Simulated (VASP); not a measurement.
# Ni2H (P-3m1) in VASP: a series of runs

The runs below take Ni2H through relaxation of cell and atoms, single point, with PBEsol.

Program: VASP 6.6.1. These are calculated values, not measurements. Logs are shortened: lines on timing, memory, paths and dates and some standing lists are left out, and cuts for length are marked.

## 1. The cell of the first run

Symmetry: P-3m1, No. 164, trigonal system. Conventional cell: a = 2.536 Å, b = 2.536 Å, c = 4.200 Å, α = 90.00°, β = 90.00°, γ = 120.00°. Within 2.4 Å of Ni (site symmetry 3m) lie 3 H at 1.82 Å. Within 2.4 Å of H (site symmetry -3m) lie 6 Ni at 1.82 Å.

## 2. Relaxation of cell and atoms, PBEsol, target pressure -3 GPa, at which the enthalpy is minimised

The input, INCAR:

```
ALGO = Normal
EDIFF = 1E-6
EDIFFG = -0.008
ENCUT = 600
GGA = PS
IBRION = 2
ISIF = 3
ISMEAR = 0
LASPH = True
LCHARG = False
LREAL = False
LWAVE = False
NELM = 100
NSW = 70
PREC = Accurate
PSTRESS = -30.0
SIGMA = 0.1
```

The input, KPOINTS:

```
k-points
0
Gamma
  21 21 10
```

The input, POSCAR:

```
Ni2H
1.0
    2.5360553690      0.0000000000      0.0000000000
   -1.2680276845      2.1962883749      0.0000000000
    0.0000000000      0.0000000000      4.2000365350
Ni H
2 1
Direct
    0.3333333333      0.6666666667      0.2590887665
    0.6666666667      0.3333333333      0.7409112335
    0.0000000000      0.0000000000      0.0000000000
```

Potentials or basis: VASP PAW PBE potentials, release 64 (Ni, H).

On the command line:

```
$ cat potpaw_PBE.64/Ni/POTCAR potpaw_PBE.64/H/POTCAR > POTCAR
$ mpirun -np 1 vasp_std > vasp.out
```

OUTCAR:

```text
EDIFF = 1E-6
   EDIFFG = -0.008
   ENCUT = 600
   GGA = PS
   IBRION = 2
   ISIF = 3
   ISMEAR = 0
   LASPH = True
   LREAL = False
   NELM = 100
   NSW = 70
   PREC = Accurate
   PSTRESS = -30.0

 ion  position               nearest neighbor table
   1  0.333  0.667  0.259-   3 1.82   3 1.82   3 1.82   2 2.50   2 2.50   2 2.50   2 2.62   2 2.62
                             2 2.62
   2  0.667  0.333  0.741-   3 1.82   3 1.82   3 1.82   1 2.50   1 2.50   1 2.50   1 2.62   1 2.62
                             1 2.62
   3  0.000  0.000  0.000-   1 1.82   2 1.82   1 1.82   2 1.82   2 1.82   1 1.82

  LATTYP: Found a hexagonal cell.
 ALAT       =     2.5360553690
 C/A-ratio  =     1.6561296675

  Lattice vectors:

 A1 = (   2.5360553690,   0.0000000000,   0.0000000000)
 A2 = (  -1.2680276845,   2.1962883749,   0.0000000000)
 A3 = (   0.0000000000,   0.0000000000,   4.2000365350)

Analysis of symmetry for initial positions (statically):
=====================================================================
 Subroutine PRICEL returns:
 Original cell was already a primitive cell.

 Routine SETGRP: Setting up the symmetry group for a
 hexagonal supercell.

 Subroutine GETGRP returns: Found 12 space group operations
 (whereof 12 operations were pure point group operations)
 out of a pool of 24 trial point group operations.

The static configuration has the point symmetry D_3d.

Analysis of symmetry for dynamics (positions and initial velocities):
=====================================================================
 Subroutine PRICEL returns:
 Original cell was already a primitive cell.

 Routine SETGRP: Setting up the symmetry group for a
 hexagonal supercell.

 Subroutine GETGRP returns: Found 12 space group operations
 (whereof 12 operations were pure point group operations)
 out of a pool of 24 trial point group operations.

The dynamic configuration has the point symmetry D_3d.

 Subroutine INISYM returns: Found 12 space group operations
 (whereof 12 operations are pure point group operations),
 and found     1 'primitive' translations

----------------------------------------------------------------------------------------

                                     Primitive cell

  volume of cell :      23.3938

  direct lattice vectors                    reciprocal lattice vectors
     2.536055369  0.000000000  0.000000000     0.394313157  0.227656808  0.000000000
[... 100 lines left out ...]
   NUPDOWN=      -1.0000    fix difference up-down
   EMIN   =  10.00;   EMAX   =-10.00  energy-range for DOS
   EFERMI =   0.00;   METHOD = LEGACY
   ISMEAR =     0;   SIGMA  =   0.10  broadening in eV -4-tet -1-fermi 0-gaus
   EFERMI_NEDOS =   21; number of points for ismear=-14 and -15
   IALGO  =     38    algorithm
   IMIX   =      4    mixing-type and parameters
     AMIX     =   0.40;   BMIX     =  1.00
     AMIX_MAG =   1.60;   BMIX_MAG =  1.00
  volume/ion in A,a.u.               =       7.80        52.62
  Fermi-wavevector in a.u.,A,eV,Ry     =   1.579238  2.984327 33.932823  2.493992
  Thomas-Fermi vector in A             =   2.679647
   LORBIT       =      0    0 simple, 1 ext, 2 COOP (PROOUT), +10 PAW based schemes
   GGA     = PS    functional components
   LHFCALC =     F    Hartree Fock is set to
   AEXX    =    0.0000 exact exchange contribution
   IVDW    =     0    specifies the selected vdW correction
   LEPSILON=     F    determine dielectric tensor
   LRPA    =     F    only Hartree local field effects (RPA)
 conjugate gradient relaxation of ions
 non-spin polarized calculation
 Gauss-broadening in eV      SIGMA  =   0.10
  energy-cutoff  :      600.00
  volume of cell :       23.39
 maximum number of plane-waves:       801
   NGX = 11   NGY = 11   NGZ = 17

--------------------------------------- Ionic step        1  -------------------------------------------

 number of electron      21.0000011 magnetization

 Free energy of the ion-electron system (eV)
  ---------------------------------------------------
  ext. energy  EPLUGINS =         0.00000000
  ---------------------------------------------------
  free energy    TOTEN  =       -15.74616226 eV

  energy without entropy =      -15.72546893  energy(sigma->0) =      -15.73581559

------------------------ aborting loop because EDIFF is reached ----------------------------------------

  FORCE on cell =-STRESS in cart. coord.  units (eV):
  Direction    XX          YY          ZZ          XY          YZ          ZX
  --------------------------------------------------------------------------------------
  -------------------------------------------------------------------------------------
  Total       -0.8559055     -0.8559055     -0.8774575      0.0000000      0.0000000     -0.0000000
  in kB      -58.6185711    -58.6185711    -60.0946055      0.0000000      0.0000000     -0.0000000
  external PRESSURE =     -29.1105826 kB  Pullay stress =     -30.0000000 kB
[... 65 lines left out ...]
--------------------------------------- Ionic step        3  -------------------------------------------

 number of electron      21.0000006 magnetization

 Free energy of the ion-electron system (eV)
  ---------------------------------------------------
  ext. energy  EPLUGINS =         0.00000000
  ---------------------------------------------------
  free energy    TOTEN  =       -15.75560155 eV

  energy without entropy =      -15.73519076  energy(sigma->0) =      -15.74539616

 E-fermi :   9.2067     XC(G=0): -13.5231

 val. band max:        9.2045477204   @ k =   0.0000   0.4762   0.1000
 cond. band min:       9.2102509033   @ k =   0.1905   0.0000   0.4000
 fundamental gap:      0.0057031829
 Fermi energy:         9.2067160406

 k-point     1 :       0.0000    0.0000    0.0000
  band No.  band energies     occupation
      1      -2.1732      2.00000
      2       4.5522      2.00000
      3       6.2841      2.00000
      4       7.3330      2.00000
      5       7.3330      2.00000
      6       7.3514      2.00000
      7       7.6133      2.00000
      8       7.6133      2.00000
      9       8.0632      2.00000
     10       8.0632      2.00000
     11       8.9124      1.99997
     12       8.9124      1.99997
     13      13.9351      0.00000
     14      24.4397      0.00000
[... 377 lines left out ...]
      1      -0.4083      2.00000
      2       5.3771      2.00000
      3       5.6564      2.00000
      4       6.4917      2.00000
      5       7.1575      2.00000
      6       7.4543      2.00000
      7       7.7545      2.00000
      8       7.9450      2.00000
      9       8.2232      2.00000
     10       8.4888      2.00000
     11       9.0160      1.99300
     12      11.7914      0.00000
     13      14.4405      0.00000
     14      19.0080      0.00000

 [... further k-points ...]
[... 5 lines left out ...]
  --------------------------------------------------------------------------------------
  -------------------------------------------------------------------------------------
  Total       -0.4196239     -0.4196239     -0.4380386      0.0000000      0.0000000      0.0000000
  in kB      -29.1582343    -29.1582343    -30.4378132      0.0000000      0.0000000      0.0000000
  external PRESSURE =       0.4152394 kB  Pullay stress =     -30.0000000 kB
[... 22 lines left out ...]
  energy  without entropy=      -15.7351907632  energy(sigma->0) =      -15.74539616

  enthalpy is  TOTEN    =       -16.1873395117 eV   P V=       -0.4317379573

 reached required accuracy - stopping structural energy minimisation
```

OSZICAR:

```text
N       E                     dE             d eps       ncg     rms          rms(c)
DAV:   1     0.968055058340E+02    0.96806E+02   -0.10523E+04 12360   0.225E+03
DAV:   2    -0.153187711575E+02   -0.11212E+03   -0.10782E+03 12226   0.318E+02
[... 23 lines left out ...]
DAV:   1    -0.157690535488E+02   -0.11411E-01   -0.14757E-01 12208   0.771E+00    0.973E-01
DAV:   2    -0.157607596257E+02    0.82939E-02   -0.10560E-01 12676   0.682E+00    0.486E-01
DAV:   3    -0.157559348147E+02    0.48248E-02   -0.19649E-02 12640   0.297E+00    0.145E-01
DAV:   4    -0.157555967470E+02    0.33807E-03   -0.24369E-04 16324   0.205E-01    0.199E-02
DAV:   5    -0.157555989809E+02   -0.22339E-05   -0.10422E-05 14012   0.402E-02    0.105E-02
DAV:   6    -0.157556012778E+02   -0.22969E-05   -0.11245E-06  9156   0.140E-02    0.265E-03
DAV:   7    -0.157556015544E+02   -0.27662E-06   -0.17192E-07  6140   0.594E-03
   3 F= -.16187340E+02 E0= -.16177134E+02  d E =-.313921E-02
```

It took 2.3 min on 1 thread of AMD EPYC 9R45 (Zen 5), shared host; peak memory 0.26 GiB.

What came out:

| Item | Value |
| --- | --- |
| Free energy | -15.7556 eV |
| Relaxed volume | 7.69 Å³/atom |
| Relaxed cell | a = 2.524 Å, b = 2.524 Å, c = 4.179 Å, α = 90.00°, β = 90.00°, γ = 120.00° |
| Space group after relaxing (to 0.1 Å) | P-3m1 (No. 164) |
| Energy change on relaxing (the run minimises the enthalpy) | -3.1 meV/atom |
| Ionic steps | 3 |
| Pressure after relaxing | -3.0 GPa |
| Largest force after relaxing | 0.007 eV/Å |
| Band gap on the k mesh | zero (an odd number of electrons rules out a gap without spin polarisation) |

Forces in eV/Å, atoms in the order of the input:
```
Ni   0.000  0.000  0.007
Ni   0.000  0.000 -0.007
H    0.000  0.000  0.000
```

Step by step:
```csv
step,energy change (eV),largest force (eV/Å),pressure (GPa),volume (Å³)
1,0.0000,0.0146,-5.91,23.39
2,-0.0115,0.0171,-1.66,22.92
3,-0.0094,0.0073,-2.96,23.06
```

Final structure:
```xyz
3
Lattice="2.5240 0.0000 0.0000 -1.2620 2.1859 0.0000 0.0000 0.0000 4.1791" Properties=species:S:1:pos:R:3 pbc="T T T"
Ni    0.0000    1.4573    1.0823
Ni    1.2620    0.7286    3.0968
H     0.0000    0.0000    4.1791
```

Caveat: the cell is relaxed towards a set pressure, so the run minimises the enthalpy, not the energy; the PAW data sets were made with another functional, which shifts forces and pressure a little. Spin polarisation is off, so any magnetic state and its effect on volume and gap are missing.

## 3. Single point, PBEsol, collinear spin, ferromagnetic start

This run uses another cell than the first one, of 7.58 Å³/atom.

The input, INCAR:

```
ALGO = Normal ; EDIFF = 1E-6
ENCUT = 520 ; GGA = PS
ISIF = 2 ; ISMEAR = 0
ISPIN = 2 ; LASPH = True
LCHARG = True ; LELF = True
LMAXMIX = 4 ; LORBIT = 11
LREAL = False ; LVHAR = True
LWAVE = False ; MAGMOM = 0.16 0.16 0
NBANDS = 22 ; NELM = 150
PREC = Accurate ; SIGMA = 0.1
```

The input, KPOINTS:

```
k-points
0
Gamma
  24 24 12
```

The input, POSCAR:

```
Ni2H
1.0
    2.5119182853      0.0000000000      0.0000000000
   -1.2559591426      2.1753850473      0.0000000000
    0.0000000000      0.0000000000      4.1632698310
Ni H
2 1
Direct
    0.3333333333      0.6666666667      0.2590704670
    0.6666666667      0.3333333333      0.7409295330
    0.0000000000      0.0000000000      0.0000000000
```

Potentials or basis: VASP PAW PBE potentials, release 64 (Ni, H).

On the command line:

```
$ cat potpaw_PBE.64/Ni/POTCAR potpaw_PBE.64/H/POTCAR > POTCAR
$ mpirun -np 1 vasp_std > vasp.out
```

It took 7.9 min on 1 thread of Oxide Virtual Turin-like, shared host; peak memory 0.51 GiB.

It converged, with:

* Free energy: -15.7586 eV
* Pressure: -0.1 GPa
* Largest force: 0.013 eV/Å
* Net moment: 0.26 μB per cell
* Site moments: Ni +0.13; H -0.00 μB
* Valence electrons inside the program's atomic spheres: Ni 9.44; H 0.54

Forces on the atoms (eV/Å):
```
Ni   0.000  0.000  0.013
Ni   0.000  0.000 -0.013
H    0.000  0.000  0.000
```

Stress tensor (GPa, compression positive):
```
 0.01  0.00  0.00
 0.00  0.01  0.00
 0.00  0.00 -0.20
```

Levels at points of the mesh, in eV from the Fermi level:
Spin up:
```
           k point  band 9  band 10  band 11  band 12  band 13  band 14
(0.00, 0.00, 0.00)   -1.25    -1.25    -0.39    -0.39     4.72    15.35
(0.50, 0.00, 0.00)   -0.20    -0.10     0.61     2.63     7.59     7.83
(0.00, 0.00, 0.50)   -0.66    -0.66    -0.62    -0.62    10.91    11.80
(0.50, 0.00, 0.50)   -0.16    -0.15     0.33     0.62     5.62     5.64
```
Spin down:
```
           k point  band 8  band 9  band 10  band 11  band 12  band 13
(0.00, 0.00, 0.00)   -1.58   -1.13    -1.13    -0.26    -0.26     4.81
(0.50, 0.00, 0.00)   -0.07   -0.06     0.06     0.76     2.72     7.62
(0.00, 0.00, 0.50)   -1.85   -0.53    -0.53    -0.49    -0.49    10.94
(0.50, 0.00, 0.50)   -0.72    0.01     0.01     0.46     0.68     5.69
```

Caveat: the PAW data sets were made with another functional, which shifts forces and pressure a little.
